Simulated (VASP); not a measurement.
Crystal: NaI.

```
Na I
1.0
     4.04054    0.00000    0.00000
     0.00000    4.04054    0.00000
     0.00000    0.00000    4.04054
Na I
1 1
Direct
  0.00000 0.00000 0.00000
  0.50000 0.50000 0.50000
```

Base run:

* Program: VASP 6.6.1
* Functional: PBEsol
* Potentials or basis: VASP PAW PBE potentials, release 64 (Na_pv, I)
* Cutoff: 500 eV
* k mesh: 4 × 4 × 4, shifted
* Occupations: gaussian, width 0.01 eV
* Spin: no spin polarisation

Its results: band gap on the k mesh 4.08 eV (least direct gap 4.11 eV); pressure -0.9 GPa.

After a change of settings the same cell gave: band gap on the k mesh 2.19 eV (least direct gap 2.72 eV); pressure -0.4 GPa. Which change was it?
A. k mesh from 4 × 4 × 4, shifted to 4 × 4 × 4, through Γ; occupations from gaussian, width 0.01 eV to gaussian, width 0.05 eV
B. k mesh from 4 × 4 × 4, shifted to 3 × 3 × 3, through Γ
C. functional from PBEsol to PBE-based global hybrid with 50 % exact exchange; cutoff from 500 eV to 400 eV; k mesh from 4 × 4 × 4, shifted to 4 × 4 × 4, through Γ
D. functional from PBEsol to r2SCAN; cutoff from 500 eV to 550 eV; k mesh from 4 × 4 × 4, shifted to 4 × 4 × 4, through Γ

A.

Caveats: the structure was generated, so it needn't be the stable form of NaI; the PAW data sets were made with another functional, which shifts forces and pressure a little; spin-orbit coupling is left out, which moves the levels of the heavy elements; a shifted mesh leaves out Γ, where band edges can lie (at least some runs).

Timing: 8 timed runs behind this (inputs of 2 atoms) took 4.2 s to 3.3 min of wall time each (median 17 s), on one MPI rank of Intel Xeon Platinum 8259CL (Skylake/Cascade Lake). Of these: PBEsol single point (3 runs), 4.2 to 6.9 s each; PBE single point, 5.1 s; r2SCAN single point, 26 s. Launch command: `mpirun -np 1 vasp_std > vasp.out`. The times give a sense of scale, and aren't a controlled comparison. The hosts were shared, so the times are rough.
